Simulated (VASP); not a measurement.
A run of VASP 6.6.1 is set up as follows.

The input INCAR:

```
SYSTEM = Cd
PREC = Accurate ; ENCUT = 520
EDIFF = 1E-6 ; ISMEAR = 0
SIGMA = 0.15 ; LREAL = .FALSE.
LASPH = .TRUE. ; NELM = 100
ALGO = Fast ; ISIF = 2
LWAVE = .FALSE. ; LCHARG = .TRUE.
GGA = PE ; LELF = .TRUE.
LVHAR = .TRUE. ; NBANDS = 12
```

File KPOINTS:

```
Automatic mesh
0
G
  18 18 18
  0 0 0
```

POSCAR

```
Cd
1.0
    0.0000000000      2.1771617082      2.3519877934
    2.1771617082      0.0000000000      2.3519877934
    2.1771617082      2.1771617082      0.0000000000
Cd
1
Direct
    0.0000000000      0.0000000000      0.0000000000
```

Potentials or basis: VASP PAW PBE potentials, release 64 (Cd).

The run is started by

```sh
$ cat potpaw_PBE.64/Cd/POTCAR > POTCAR
$ mpirun -np 1 vasp_std > vasp.out
```

Question: What does it give for the pressure?

Answer: 1.6 GPa.

Question: What does it give for the band gap on the k mesh?

Answer: Zero (bands 6 and 7 overlap by 3.07 eV).

Stress tensor (GPa, compression positive):
```
 2.65  0.00  0.00
 0.00  2.65  0.00
 0.00  0.00 -0.52
```

The PBE single point behind this needed 1.8 min (wall time) on one MPI rank of AMD EPYC 7R13. The host was shared, so the time is rough.
